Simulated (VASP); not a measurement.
Cu: single point with PBE+D4

The system is Cu.

```
Cu
1.0
     0.00000    1.78616    1.78616
     1.78616    0.00000    1.78616
     1.78616    1.78616    0.00000
Cu
1
Direct
  0.00000 0.00000 0.00000
```

```
Program             : VASP 6.6.1
Task                : single point
Functional          : PBE
Dispersion          : D4
Potentials or basis : VASP PAW PBE potentials, release 64 (Cu)
Cutoff              : 600 eV
k mesh              : 20 × 20 × 20
Occupations         : gaussian, width 0.1 eV
Spin                : no spin polarisation
```

```
Pressure                   : 0.7 GPa
Band gap on the k mesh     : zero (an odd number of electrons rules out a gap without spin polarisation)
Dispersion energy per atom : -0.579 eV
```

Levels at points of the mesh, in eV from the Fermi level:
| k point | band 3 | band 4 | band 5 | band 6 | band 7 | band 8 | band 9 | band 10 |
| --- | --- | --- | --- | --- | --- | --- | --- | --- |
| (0.00, 0.00, 0.00) | -3.11 | -3.11 | -2.24 | -2.24 | 22.90 | 25.83 | 25.83 | 25.83 |
| (0.50, 0.00, 0.00) | -3.15 | -1.64 | -1.64 | -1.08 | 3.96 | 21.38 | 22.66 | 22.66 |
| (0.50, 0.50, 0.00) | -1.66 | -1.49 | -1.49 | 1.50 | 7.39 | 13.38 | 13.38 | 17.97 |

It used 36 s of CPU time on 1 thread of Intel Xeon 8481C, on a shared host.
